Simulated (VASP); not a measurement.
# Sn9O16 (a cell with a defect) in VASP: further runs

Runs on Sn9O16 (a cell with a defect). Level: PBE. Tasks: single point.

Everything below comes from runs of VASP 6.6.1. Logs are shortened: lines on timing, memory, paths and dates and some standing lists are left out, and cuts for length are marked.

## Step 1: The cell of the first run

The cell holds a defect, 25 atoms: a = 6.827 Å, b = 6.827 Å, c = 8.077 Å, α = 115.00°, β = 115.00°, γ = 90.00°.

## Step 2: Single point, PBE (with an interstitial atom, then relaxed in part)

File INCAR:

```
ALGO = Normal
EDIFF = 1E-7
ENCUT = 520
GGA = PE
ISIF = 2
ISMEAR = 0
KPAR = 4
LASPH = True
LCHARG = True
LREAL = Auto
LVHAR = True
LWAVE = False
NBANDS = 129
NELM = 60
PREC = Accurate
SIGMA = 0.01
```

File KPOINTS:

```
k-points
0
Gamma
  3 3 3
```

File POSCAR:

```
Sn9O16
1.0
   -4.8271903414     -4.8271903414      0.0000000000
    4.8271903414     -4.8271903414      0.0000000000
    0.0000000000      4.8271903414      6.4763045005
Sn O
9 16
Direct
    0.2399622234      0.6359832617      0.2442605483
    0.3681124551      0.8787230396      0.7491200124
    0.6217768292      0.1129802969      0.2440501152
    0.8633577415      0.3742678875      0.7389879703
    0.0004199277      0.0524442332     -0.0088579483
    0.2534374308      0.3051294385      0.4969773845
    0.4776760121      0.4401150144     -0.0306264752
    0.7520196586      0.7158820607      0.5186211457
    0.9020117261      0.8167279705      0.2436835452
    0.1131180621      0.3580787494      0.2441227886
    0.3596968941      0.5838062236      0.7707271367
    0.5218827685      0.7650191491      0.2444411068
    0.8333953106      0.0577584193      0.7176311218
    0.1489618942      0.9983546428      0.2439439010
    0.3621808510      0.1539661958      0.6989136237
    0.6213314421      0.4164576009      0.2441957090
    0.9072390809      0.6994417131      0.7888977767
    0.1747311792      0.4034904354     -0.0478566277
    0.4665802184      0.6949409823      0.5362238122
    0.6891919209      0.0234960392     -0.0148093274
    0.9480182483      0.2817593785      0.5026975907
    0.7689603452      0.4890164854     -0.0293458567
    0.0421552173      0.7622663738      0.5172778333
    0.3072446212      0.0254543622     -0.0042575110
    0.5555943158      0.2735045857      0.4924100112
```

Potentials or basis: VASP PAW PBE potentials, release 64 (Sn_d, O).

The run is started by

```
> cat potpaw_PBE.64/Sn_d/POTCAR potpaw_PBE.64/O/POTCAR > POTCAR
> mpirun -np 4 vasp_std > vasp.out
```

OUTCAR:

```text
EDIFF = 1E-7
   ENCUT = 520
   GGA = PE
   ISIF = 2
   ISMEAR = 0
   LASPH = True
   LREAL = Auto
   NELM = 60
   PREC = Accurate

 ion  position               nearest neighbor table
   1  0.240  0.636  0.244-  19 2.06  18 2.06  10 2.08  12 2.12  14 2.55   9 2.62   8 3.14   7 3.14
                             2 3.38   4 3.38   5 3.61   6 3.61
   2  0.368  0.879  0.749-  19 2.03  24 2.04  20 2.07  23 2.08  15 2.08  11 2.10   3 3.21   1 3.38
                             7 3.39   6 3.46   5 3.70   8 3.73   8 3.74
   3  0.622  0.113  0.244-  16 2.07  25 2.08  24 2.08  21 2.16  20 2.17  12 2.47   9 2.78   2 3.21
                             4 3.21   7 3.64   8 3.64
   4  0.863  0.374  0.739-  18 2.03  25 2.04  21 2.07  22 2.08  17 2.08  13 2.10   3 3.21   1 3.38
                             8 3.40   5 3.47   6 3.70   7 3.73   7 3.75
   5  0.000  0.052  0.991-  13 2.03  10 2.05  14 2.05  24 2.09  20 2.11  17 2.16   8 3.14   6 3.28
                             9 3.34   4 3.47   1 3.61   2 3.70
   6  0.253  0.305  0.497-  11 2.03  10 2.05  14 2.05  25 2.09  21 2.11  15 2.16  19 2.86   7 3.14
                             5 3.28   9 3.34   2 3.46   1 3.61   4 3.70
   7  0.478  0.440  0.969-  22 2.01  18 2.02  15 2.04  16 2.09  11 2.10  12 2.28   9 3.11   6 3.14
                             1 3.14   2 3.39   8 3.56   3 3.64   4 3.73   4 3.75
   8  0.752  0.716  0.519-  23 2.01  19 2.02  17 2.04  16 2.09  13 2.10  12 2.27   9 3.11   5 3.14
                             1 3.14   4 3.40   7 3.56   3 3.64   2 3.73   2 3.74
   9  0.902  0.817  0.244-  14 2.09  22 2.20  23 2.20   1 2.62  12 2.62   3 2.78   8 3.11   7 3.11
                             5 3.34   6 3.34
  10  0.113  0.358  0.244-   5 2.05   6 2.05   1 2.08
  11  0.360  0.584  0.771-   6 2.03   2 2.10   7 2.10
  12  0.522  0.765  0.244-   1 2.12   8 2.27   7 2.28   3 2.47   9 2.62
  13  0.833  0.058  0.718-   5 2.03   4 2.10   8 2.10
  14  0.149  0.998  0.244-   5 2.05   6 2.05   9 2.09   1 2.55
  15  0.362  0.154  0.699-   7 2.04   2 2.08   6 2.16
  16  0.621  0.416  0.244-   3 2.07   7 2.09   8 2.09
  17  0.907  0.699  0.789-   8 2.04   4 2.08   5 2.16
  18  0.175  0.403  0.952-   7 2.02   4 2.03   1 2.06
  19  0.467  0.695  0.536-   8 2.02   2 2.03   1 2.06   6 2.86
  20  0.689  0.023  0.985-   2 2.07   5 2.11   3 2.17
  21  0.948  0.282  0.503-   4 2.07   6 2.11   3 2.16
  22  0.769  0.489  0.971-   7 2.01   4 2.08   9 2.20
  23  0.042  0.762  0.517-   8 2.01   2 2.08   9 2.20
  24  0.307  0.025  0.996-   2 2.04   3 2.08   5 2.09
  25  0.556  0.274  0.492-   4 2.04   3 2.08   6 2.09

  LATTYP: Found a body centered tetragonal cell.
 ALAT       =     6.8266780490
 C/A-ratio  =     1.8973516706

  Lattice vectors:

 A1 = (  -4.8271903414,   0.0000000000,  -6.4763045005)
 A2 = (   4.8271903414,   0.0000000000,  -6.4763045005)
 A3 = (   0.0000000000,  -4.8271903414,   6.4763045005)

Analysis of symmetry for initial positions (statically):
=====================================================================
 Subroutine PRICEL returns:
 Original cell was already a primitive cell.

 Routine SETGRP: Setting up the symmetry group for a
 body centered tetragonal supercell.

 Subroutine GETGRP returns: Found  1 space group operations
 (whereof  1 operations were pure point group operations)
 out of a pool of 16 trial point group operations.

The static configuration has the point symmetry C_1 .

Analysis of symmetry for dynamics (positions and initial velocities):
=====================================================================
 Subroutine PRICEL returns:
 Original cell was already a primitive cell.

 Routine SETGRP: Setting up the symmetry group for a
 body centered tetragonal supercell.

 Subroutine GETGRP returns: Found  1 space group operations
 (whereof  1 operations were pure point group operations)
 out of a pool of 16 trial point group operations.

The dynamic configuration has the point symmetry C_1 .

 Subroutine INISYM returns: Found  1 space group operations
 (whereof  1 operations are pure point group operations),
[... 43 lines left out ...]
   PSTRESS=    0.0 pullay stress
   NELECT =     222.0000    total number of electrons
   NUPDOWN=      -1.0000    fix difference up-down
   EMIN   =  10.00;   EMAX   =-10.00  energy-range for DOS
   EFERMI =   0.00;   METHOD = LEGACY
   ISMEAR =     0;   SIGMA  =   0.01  broadening in eV -4-tet -1-fermi 0-gaus
   EFERMI_NEDOS =   21; number of points for ismear=-14 and -15
   IALGO  =     38    algorithm
   IMIX   =      4    mixing-type and parameters
     AMIX     =   0.40;   BMIX     =  1.00
     AMIX_MAG =   1.60;   BMIX_MAG =  1.00
  volume/ion in A,a.u.               =      12.07        81.47
  Fermi-wavevector in a.u.,A,eV,Ry     =   1.477782  2.792604 29.712953  2.183840
  Thomas-Fermi vector in A             =   2.592144
   LORBIT       =      0    0 simple, 1 ext, 2 COOP (PROOUT), +10 PAW based schemes
   GGA     = PE    functional components
   LHFCALC =     F    Hartree Fock is set to
   AEXX    =    0.0000 exact exchange contribution
   IVDW    =     0    specifies the selected vdW correction
   LEPSILON=     F    determine dielectric tensor
   LRPA    =     F    only Hartree local field effects (RPA)
 non-spin polarized calculation
 Gauss-broadening in eV      SIGMA  =   0.01
  energy-cutoff  :      520.00
  volume of cell :      301.82
 maximum number of plane-waves:      8153
 NGX is ok and might be reduce to    54

 number of electron     221.9999998 magnetization

 Free energy of the ion-electron system (eV)
  ---------------------------------------------------
  ext. energy  EPLUGINS =         0.00000000
  ---------------------------------------------------
  free energy    TOTEN  =      -146.69644527 eV

  energy without entropy =     -146.69644527  energy(sigma->0) =     -146.69644527

 E-fermi :   8.6845     XC(G=0): -11.4247

 val. band max:        8.5776571065   @ k =   0.0000  -0.3333  -0.3333
 cond. band min:       9.1216992385   @ k =   0.0000   0.0000   0.0000
 fundamental gap:      0.5440421320
 Fermi energy:         8.6844618911

 k-point     1 :       0.0000    0.0000    0.0000
  band No.  band energies     occupation
      1     -14.4335      2.00000
      2     -14.2352      2.00000
      3     -14.2080      2.00000
      4     -14.0959      2.00000
      5     -14.0355      2.00000
      6     -13.9774      2.00000
[... 1753 lines left out ...]
    122      13.6667      0.00000
    123      13.8185      0.00000
 [bands above 123 left out]

------------------------ aborting loop because EDIFF is reached ----------------------------------------

  FORCE on cell =-STRESS in cart. coord.  units (eV):
  Direction    XX          YY          ZZ          XY          YZ          ZX
  --------------------------------------------------------------------------------------
  -------------------------------------------------------------------------------------
  Total       26.0983540     33.2852608     28.4266041      0.2945142     -0.0131734      0.0235141
  in kB      138.5407699    176.6918198    150.9000766      1.5634022     -0.0699297      0.1248227
  external PRESSURE =     155.3775554 kB  Pullay stress =       0.0000000 kB

 VOLUME and BASIS-vectors are now :
 -----------------------------------------------------------------------------
  energy-cutoff  :      520.00
  volume of cell :      301.82
      direct lattice vectors                 reciprocal lattice vectors
    -4.827190341 -4.827190341  0.000000000    -0.103579922 -0.103579922  0.077204523
     4.827190341 -4.827190341  0.000000000     0.103579922 -0.103579922  0.077204523
     0.000000000  4.827190341  6.476304501     0.000000000  0.000000000  0.154409046

 POSITION                                       TOTAL-FORCE (eV/Angst)
 -----------------------------------------------------------------------------------
      1.91167     -3.04926      1.58191         0.095670      0.038411     -0.009469
      2.46481     -2.40257      4.85153         0.010481      0.006234     -0.029051
     -2.45606     -2.36874      1.58054        -0.045109      0.033788      0.009831
     -2.36093     -2.40702      4.78591         0.000568      0.005153      0.020405
      0.25113      4.52925      6.41894        -0.004108     -0.013548     -0.035597
      0.24953     -0.29730      3.21858         0.003468     -0.001278      0.028338
[... 17 lines left out ...]
     -1.36026      3.20064      6.44873         0.021539      0.015541      0.006607
     -1.36170     -1.62526      3.18900         0.019835      0.014118     -0.007130
 -----------------------------------------------------------------------------------
    total drift:                                0.004498     -0.014548     -0.006559

  FREE ENERGIE OF THE ION-ELECTRON SYSTEM (eV)
  ---------------------------------------------------
  free  energy   TOTEN  =      -146.6964452707 eV

  energy  without entropy=     -146.6964452707  energy(sigma->0) =     -146.69644527
```

Wall time 7.5 min (4 MPI ranks of Intel Xeon Platinum 8259CL at 2.50GHz (Skylake/Cascade Lake), shared host); peak memory 0.63 GiB.

Results:

```
Free energy            : -146.6964 eV
Pressure               : 15.5 GPa
Largest force          : 0.104 eV/Å
Band gap on the k mesh : 0.54 eV
```

Forces in eV/Å, atoms in the order of the input:
```
Sn   0.096  0.038 -0.009
Sn   0.010  0.006 -0.029
Sn  -0.045  0.034  0.010
Sn   0.001  0.005  0.020
Sn  -0.004 -0.014 -0.036
Sn   0.003 -0.001  0.028
Sn   0.008 -0.028  0.040
Sn  -0.017 -0.013 -0.044
Sn   0.007  0.021  0.015
O    0.043 -0.035 -0.001
O    0.009 -0.007  0.033
O    0.002 -0.035 -0.002
O    0.018 -0.007 -0.028
O   -0.070  0.025 -0.002
O   -0.011  0.001 -0.047
O    0.019 -0.007 -0.003
O   -0.009  0.003  0.051
O   -0.014  0.025  0.005
O   -0.021  0.011 -0.008
O   -0.012 -0.005  0.005
O   -0.014 -0.014  0.004
O   -0.021 -0.015  0.003
O   -0.020 -0.017 -0.005
O    0.022  0.016  0.007
O    0.020  0.014 -0.007
```

Levels at points of the mesh, in eV from the valence-band top:
| k point | band 108 | band 109 | band 110 | band 111 | band 112 | band 113 | band 114 | band 115 |
| --- | --- | --- | --- | --- | --- | --- | --- | --- |
| (0.00, 0.00, 0.00) | -2.44 | -2.14 | -2.03 | -0.29 | 0.54 | 1.70 | 2.57 | 2.66 |

Caveat: the cell differs from its parent crystal (with an interstitial atom, then relaxed in part); spin-orbit coupling is left out, which moves the levels of the heavy elements.

## Step 3: Single point, PBE (with an interstitial atom, then relaxed in part)

File INCAR:

```
SYSTEM = Sn9O16
PREC = Accurate
ENCUT = 520
EDIFF = 1E-6
ISMEAR = 0
SIGMA = 0.01
LREAL = Auto
LASPH = .True.
NELM = 60
ALGO = Normal
ISIF = 2
LWAVE = .False.
LCHARG = .False.
GGA = PE
NBANDS = 129
NELECT = 220.0
KPAR = 4
```

File KPOINTS:

```
Automatic mesh
0
Gamma
  3 3 3
  0 0 0
```

File POSCAR:

```
Sn9O16
1.0
   -4.8271903414     -4.8271903414      0.0000000000
    4.8271903414     -4.8271903414      0.0000000000
    0.0000000000      4.8271903414      6.4763045005
Sn O
9 16
Direct
    0.2179275984      0.5968857330      0.2434793087
    0.3674236296      0.8769976823      0.7471824981
    0.5925048007      0.1457015939      0.2434792624
    0.8637142424      0.3732860346      0.7397603675
   -0.0022340442      0.0261852307     -0.0108519215
    0.2520703311      0.2805217380      0.4978244091
    0.4777145534      0.4657155637     -0.0326596675
    0.7538606532      0.7418766690      0.5196426949
    0.8962178654      0.8380502667      0.2434538182
    0.0936399392      0.3295585966      0.2434770288
    0.3323322980      0.5754146043      0.7481853164
    0.5962142049      0.8178301325      0.2434865727
    0.8275700952      0.0707458692      0.7388167616
    0.1654065893      0.9638455581      0.2435055107
    0.3879270461      0.1629291077      0.7183290279
    0.6013960592      0.4441615122      0.2434786086
    0.9130791671      0.6881099724      0.7686892892
    0.1792103152      0.4216206558     -0.0478002634
    0.4705144355      0.7128646374      0.5347679871
    0.7038280001     -0.0255816382      0.0203612996
    0.9269664901      0.1974871450      0.4666818653
    0.7824668325      0.5214881707     -0.0118097463
    0.0377560785      0.7769209210      0.4988594860
    0.2985327554      0.0319763019     -0.0129531524
    0.5549502627      0.2884112045      0.4999006574
```

Potentials or basis: VASP PAW PBE potentials, release 64 (Sn_d, O).

The run is started by

```
> cat potpaw_PBE.64/Sn_d/POTCAR potpaw_PBE.64/O/POTCAR > POTCAR
> mpirun -np 4 vasp_std > vasp.out
```

Wall time 5.4 min (4 MPI ranks of Intel Xeon Platinum 8259CL at 2.50GHz (Skylake/Cascade Lake), shared host); peak memory 0.62 GiB.

Results (log left out):

| Property | Result |
| --- | --- |
| Free energy | -164.9284 eV |
| Largest force | 0.068 eV/Å |

Forces in eV/Å, atoms in the order of the input:
```
Sn   0.042 -0.020 -0.002
Sn   0.004  0.005  0.013
Sn  -0.020  0.013  0.000
Sn   0.012  0.002 -0.005
Sn   0.000  0.009 -0.020
Sn   0.000  0.002  0.014
Sn   0.007 -0.007  0.015
Sn   0.015 -0.003 -0.016
Sn  -0.006 -0.019  0.004
O    0.021  0.023  0.002
O    0.029 -0.011  0.015
O    0.034  0.048 -0.001
O    0.028 -0.004 -0.015
O   -0.062 -0.028  0.002
O   -0.020  0.010 -0.025
O   -0.008 -0.027  0.001
O   -0.019  0.013  0.022
O   -0.011  0.006 -0.008
O   -0.009  0.007  0.008
O    0.004 -0.009 -0.014
O    0.009 -0.014  0.011
O   -0.029 -0.001  0.003
O   -0.032 -0.002 -0.005
O    0.006  0.002 -0.005
O    0.007  0.003  0.006
```

Levels at points of the mesh, in eV from the Fermi level:
```tsv
k point	band 108	band 109	band 110	band 111	band 112	band 113
(0.00, 0.00, 0.00)	-2.80	-2.78	-1.92	0.59	1.86	2.11
```

Caveat: the cell carries a net charge on a neutralising background, which shifts energy and pressure; the cell differs from its parent crystal (with an interstitial atom, then relaxed in part); the cell is charged against a uniform background, so pressure and absolute levels hang on convention; spin-orbit coupling is left out, which moves the levels of the heavy elements.

## Step 4: Single point, PBE, collinear spin (with an interstitial atom, then relaxed in part)

File INCAR:

```
SYSTEM = Sn9O16
PREC     = Accurate       ! precision mode
ENCUT    = 520            ! plane-wave cutoff, eV
EDIFF    = 1E-7           ! SCF threshold, eV
ISMEAR   = 0              ! smearing method
SIGMA    = 0.01           ! smearing width, eV
LREAL    = Auto         
LASPH    = .True.         ! aspherical terms in the spheres
NELM     = 150            ! most SCF steps
ALGO     = Normal         ! electronic algorithm
ISIF     = 2              ! what is computed and relaxed
LWAVE    = .False.        ! write WAVECAR
LCHARG   = .True.         ! write CHGCAR
ISPIN    = 2              ! spin polarisation
MAGMOM   = 0 0 0 0 0 0 0 0 0.2 0 0 0.2 0 0.2 0 0 0 0 0 0.2 0 0.2 0 0 0 ! initial moments
LORBIT   = 11             ! projections on sites
GGA      = PE             ! functional
LVHAR    = .True.       
NBANDS   = 133            ! bands
NELECT   = 221.0        
KPAR     = 4
```

KPOINTS is that of step 3.

File POSCAR:

```
Sn9O16
1.0
   -4.8271903414     -4.8271903414      0.0000000000
    4.8271903414     -4.8271903414      0.0000000000
    0.0000000000      4.8271903414      6.4763045005
Sn O
9 16
Direct
    0.2357329597      0.6017565223      0.2437654078
    0.3703282243      0.8797791034      0.7491400914
    0.5948665171      0.1384714461      0.2437728783
    0.8649690398      0.3744237384      0.7384212812
   -0.0044757369      0.0393423438     -0.0096441497
    0.2489502597      0.2927640390      0.4971881953
    0.4762315777      0.4604393889     -0.0348600654
    0.7548477581      0.7391017298      0.5224105826
    0.9097440619      0.8275136906      0.2437800338
    0.0852368083      0.3442893379      0.2437678952
    0.3260058408      0.5797991555      0.7553364471
    0.6046217319      0.8139769965      0.2437750780
    0.8144439966      0.0682474408      0.7322181674
    0.1597191963      0.9865144838      0.2437722828
    0.3868427548      0.1608829439      0.7123576058
    0.5996337829      0.4407768288      0.2437758362
    0.9182547720      0.6923028297      0.7751796500
    0.1756028266      0.3920392926     -0.0573085381
    0.4766670601      0.6931160575      0.5448465122
    0.7025771300     -0.0233892881      0.0168169852
    0.9295469426      0.2035474574      0.4707360999
    0.7746366570      0.5187223041     -0.0209127249
    0.0393204221      0.7834080463      0.5084703448
    0.2976542086      0.0289024986     -0.0116227192
    0.5530644947      0.2843055137      0.4991750254
```

The run is started by

```
> cat potpaw_PBE.64/Sn_d/POTCAR potpaw_PBE.64/O/POTCAR > POTCAR
> mpirun -np 4 vasp_std > vasp.out
```

Wall time 16 min (4 MPI ranks of Intel Xeon Platinum 8259CL at 2.50GHz (Skylake/Cascade Lake), shared host); peak memory 1 GiB.

It converged, with:

* Free energy: -155.5904 eV
* Largest force: 0.091 eV/Å
* Net moment: 0.00 μB per cell
* Valence electrons inside the program's atomic spheres: Sn 12.38, 12.23, 12.31, 12.30, 12.34, 12.32 (each value once); O 5.07, 5.05, 5.00, 5.08, 5.04, 5.01 (each value once)

Forces in eV/Å, atoms in the order of the input:
```
Sn   0.085 -0.034 -0.003
Sn  -0.003  0.005  0.002
Sn  -0.005  0.020  0.000
Sn   0.001 -0.006 -0.003
Sn  -0.001  0.006 -0.021
Sn  -0.007 -0.001  0.027
Sn   0.005  0.002  0.028
Sn   0.018 -0.003 -0.025
Sn  -0.015 -0.022  0.006
O    0.026  0.005 -0.003
O    0.032 -0.010  0.016
O    0.021  0.037  0.000
O    0.031 -0.011 -0.013
O   -0.057 -0.017 -0.002
O   -0.019  0.009 -0.036
O    0.007 -0.011 -0.002
O   -0.018  0.011  0.035
O   -0.023  0.021 -0.027
O   -0.022  0.024  0.024
O   -0.011  0.002 -0.013
O   -0.010  0.001  0.010
O   -0.031 -0.019 -0.003
O   -0.030 -0.021  0.004
O    0.013  0.004 -0.004
O    0.015  0.008  0.002
```

Levels at points of the mesh, in eV from the Fermi level:
Spin up:
```csv
k point,band 106,band 107,band 108,band 109,band 110,band 111,band 112,band 113,band 114,band 115
"(0.00, 0.00, 0.00)",-3.68,-3.48,-3.37,-3.29,-2.60,-0.52,0.88,1.47,1.59,1.78
```
Spin down:
| k point | band 108 | band 109 | band 110 | band 111 | band 112 | band 113 |
| --- | --- | --- | --- | --- | --- | --- |
| (0.00, 0.00, 0.00) | -3.37 | -3.29 | -2.60 | -0.52 | 0.88 | 1.47 |

Caveat: the cell carries a net charge on a neutralising background, which shifts energy and pressure; the cell differs from its parent crystal (with an interstitial atom, then relaxed in part); the cell is charged against a uniform background, so pressure and absolute levels hang on convention; spin-orbit coupling is left out, which moves the levels of the heavy elements.
